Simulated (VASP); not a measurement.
# Ge (Fd-3m) in VASP: single point with LDA

Aim: the single point of Ge with LDA.

Program: VASP 6.6.1. These are calculated values, not measurements. Logs are shortened: lines on timing, memory, paths and dates and some standing lists are left out, and cuts for length are marked.

### 1 The cell of the first run

It takes space group Fd-3m (No. 227, cubic). Conventional cell: a = 5.622 Å, b = 5.622 Å, c = 5.622 Å, α = 90.00°, β = 90.00°, γ = 90.00°. Ge (site symmetry -43m) has 4 Ge at 2.43 Å within 3.2 Å.

### 2 Single point, LDA

Contents of INCAR:

```
PREC = Accurate ; ENCUT = 500
EDIFF = 1E-6 ; ISMEAR = 0
SIGMA = 0.1 ; LREAL = F
LASPH = T ; NELM = 120
ALGO = Normal ; ISIF = 2
LWAVE = F ; LCHARG = F
NBANDS = 21 ; GGA_COMPAT = F
```

Contents of KPOINTS:

```
Automatic mesh
0
Gamma
  12 12 12
```

Contents of POSCAR:

```
Ge
1.0
    0.0000000000      2.8107739349      2.8107739349
    2.8107739349      0.0000000000      2.8107739349
    2.8107739349      2.8107739349      0.0000000000
Ge
2
Direct
    0.0000000000      0.0000000000      0.0000000000
    0.2500000000      0.2500000000      0.2500000000
```

Potentials or basis: VASP PAW LDA potentials, release 64 (Ge_d).

On the command line:

```
cat potpaw_LDA.64/Ge_d/POTCAR > POTCAR
mpirun -np 1 vasp_std > vasp.out
```

OUTCAR:

```text
PREC = Accurate
   ENCUT = 500
   EDIFF = 1E-6
   ISMEAR = 0
   LREAL = F
   LASPH = T
   NELM = 120
   ISIF = 2

 ion  position               nearest neighbor table
   1  0.000  0.000  0.000-   2 2.43   2 2.43   2 2.43   2 2.43
   2  0.250  0.250  0.250-   1 2.43   1 2.43   1 2.43   1 2.43

  LATTYP: Found a face centered cubic cell.
 ALAT       =     5.6215478698

  Lattice vectors:

 A1 = (   0.0000000000,   2.8107739349,   2.8107739349)
 A2 = (   2.8107739349,   0.0000000000,   2.8107739349)
 A3 = (   2.8107739349,   2.8107739349,   0.0000000000)

Analysis of symmetry for initial positions (statically):
=====================================================================
 Subroutine PRICEL returns:
 Original cell was already a primitive cell.

 Routine SETGRP: Setting up the symmetry group for a
 face centered cubic supercell.

 Subroutine GETGRP returns: Found 48 space group operations
 (whereof 24 operations were pure point group operations)
 out of a pool of 48 trial point group operations.

The static configuration has the point symmetry T_d .
 The point group associated with its full space group is O_h .

Analysis of symmetry for dynamics (positions and initial velocities):
=====================================================================
 Subroutine PRICEL returns:
 Original cell was already a primitive cell.

 Routine SETGRP: Setting up the symmetry group for a
 face centered cubic supercell.

 Subroutine GETGRP returns: Found 48 space group operations
 (whereof 24 operations were pure point group operations)
 out of a pool of 48 trial point group operations.

The dynamic configuration has the point symmetry T_d .
 The point group associated with its full space group is O_h .

 Subroutine INISYM returns: Found 48 space group operations
 (whereof 24 operations are pure point group operations),
 and found     1 'primitive' translations

----------------------------------------------------------------------------------------

                                     Primitive cell

  volume of cell :      44.4128

  direct lattice vectors                    reciprocal lattice vectors
     0.000000000  2.810773935  2.810773935    -0.177886949  0.177886949  0.177886949
     2.810773935  0.000000000  2.810773935     0.177886949 -0.177886949  0.177886949
     2.810773935  2.810773935  0.000000000     0.177886949  0.177886949 -0.177886949

[... 79 lines left out ...]
   LSORBIT =      F    spin-orbit coupling
   LASPH  =      T    aspherical Exc in radial PAW
   ENCUT  =  500.0 eV  36.75 Ry    6.06 a.u.   7.25  7.25  7.25*2*pi/ulx,y,z
   NELM   =    120;   NELMIN=  2; NELMDL= -5     # of ELM steps
   EDIFF  = 0.1E-05   stopping-criterion for ELM
   LREAL  =      F    real-space projection
   EDIFFG = 0.1E-04   stopping-criterion for IOM
   NSW    =      0    number of steps for IOM
   IBRION =     -1    ionic relax: 0-MD 1-quasi-New 2-CG
   NFREE  =      0    steps in history (QN), initial steepest desc. (CG)
   ISIF   =      2    stress and relaxation
   ISYM   =      2    0-nonsym 1-usesym 2-fastsym
   POTIM  = 0.5000    time-step for ionic-motion
   TEBEG  =    0.0;   TEEND  =   0.0 temperature during run
   PSTRESS=    0.0 pullay stress
   NELECT =      28.0000    total number of electrons
   NUPDOWN=      -1.0000    fix difference up-down
   EMIN   =  10.00;   EMAX   =-10.00  energy-range for DOS
   EFERMI =   0.00;   METHOD = LEGACY
   ISMEAR =     0;   SIGMA  =   0.10  broadening in eV -4-tet -1-fermi 0-gaus
   EFERMI_NEDOS =   21; number of points for ismear=-14 and -15
   IALGO  =     38    algorithm
   IMIX   =      4    mixing-type and parameters
     AMIX     =   0.40;   BMIX     =  1.00
     AMIX_MAG =   1.60;   BMIX_MAG =  1.00
  volume/ion in A,a.u.               =      22.21       149.86
  Fermi-wavevector in a.u.,A,eV,Ry     =   1.403756  2.652714 26.810697  1.970531
  Thomas-Fermi vector in A             =   2.526386
   LORBIT       =      0    0 simple, 1 ext, 2 COOP (PROOUT), +10 PAW based schemes
   GGA     = CA    functional components
   LHFCALC =     F    Hartree Fock is set to
   AEXX    =    0.0000 exact exchange contribution
   IVDW    =     0    specifies the selected vdW correction
   LEPSILON=     F    determine dielectric tensor
   LRPA    =     F    only Hartree local field effects (RPA)
 non-spin polarized calculation
 Gauss-broadening in eV      SIGMA  =   0.10
  energy-cutoff  :      500.00
  volume of cell :       44.41
 maximum number of plane-waves:      1158
 NGX is ok and might be reduce to    30

 number of electron      28.0000032 magnetization

 Free energy of the ion-electron system (eV)
  ---------------------------------------------------
  ext. energy  EPLUGINS =         0.00000000
  ---------------------------------------------------
  free energy    TOTEN  =       -10.39085754 eV

  energy without entropy =      -10.39063992  energy(sigma->0) =      -10.39074873

 E-fermi :   4.9463     XC(G=0): -10.3796

 val. band max:        4.9459969632   @ k =   0.0000   0.0000   0.0000
 cond. band min:       5.0386926352   @ k =   0.5000   0.0000   0.0000
 fundamental gap:      0.0926956720
 Fermi energy:         4.9462989892

 k-point     1 :       0.0000    0.0000    0.0000
  band No.  band energies     occupation
      1     -20.0551      2.00000
      2     -20.0551      2.00000
      3     -20.0551      2.00000
      4     -20.0168      2.00000
      5     -20.0168      2.00000
      6     -19.7955      2.00000
[... 565 lines left out ...]
     20      14.6466      0.00000
     21      15.2288      0.00000

 [... further k-points ...]

------------------------ aborting loop because EDIFF is reached ----------------------------------------

  FORCE on cell =-STRESS in cart. coord.  units (eV):
  Direction    XX          YY          ZZ          XY          YZ          ZX
  --------------------------------------------------------------------------------------
  -------------------------------------------------------------------------------------
  Total        0.0428541      0.0428541      0.0428541     -0.0000000     -0.0000000     -0.0000000
  in kB        1.5459495      1.5459495      1.5459495     -0.0000000     -0.0000000     -0.0000000
  external PRESSURE =       1.5459495 kB  Pullay stress =       0.0000000 kB

 VOLUME and BASIS-vectors are now :
 -----------------------------------------------------------------------------
  energy-cutoff  :      500.00
  volume of cell :       44.41
      direct lattice vectors                 reciprocal lattice vectors
     0.000000000  2.810773935  2.810773935    -0.177886949  0.177886949  0.177886949
     2.810773935  0.000000000  2.810773935     0.177886949 -0.177886949  0.177886949
     2.810773935  2.810773935  0.000000000     0.177886949  0.177886949 -0.177886949

 POSITION                                       TOTAL-FORCE (eV/Angst)
 -----------------------------------------------------------------------------------
      0.00000      0.00000      0.00000         0.000000      0.000000      0.000000
      1.40539      1.40539      1.40539        -0.000000     -0.000000     -0.000000
 -----------------------------------------------------------------------------------
    total drift:                                0.000000     -0.000000      0.000000

  FREE ENERGIE OF THE ION-ELECTRON SYSTEM (eV)
  ---------------------------------------------------
  free  energy   TOTEN  =       -10.3908575360 eV

  energy  without entropy=      -10.3906399161  energy(sigma->0) =      -10.39074873
```

stdout:

```text
POSCAR found type information on POSCAR Ge
 POSCAR found :  1 types and       2 ions
 scaLAPACK will be used
 LDA part: xc-table for (Slater(with rela. corr.)+CA(PZ))
 , standard interpolation
 POSCAR, INCAR and KPOINTS ok, starting setup
 FFT: planning ... GRIDC
 FFT: planning ... GRID_SOFT
 FFT: planning ... GRID
 WAVECAR not read
 entering main loop
```

It took 28 s on 1 thread of Intel Xeon Platinum 8559C (Emerald Rapids), shared host; peak memory 0.17 GiB.

Results:

| Quantity | Value |
| --- | --- |
| Free energy | -10.3909 eV |
| Pressure | 0.2 GPa |
| Band gap on the k mesh | 0.03 eV |

Caveat: the smearing spreads over this small gap.

The gap in the log of VASP goes by the Fermi energy; the results here count the filled bands.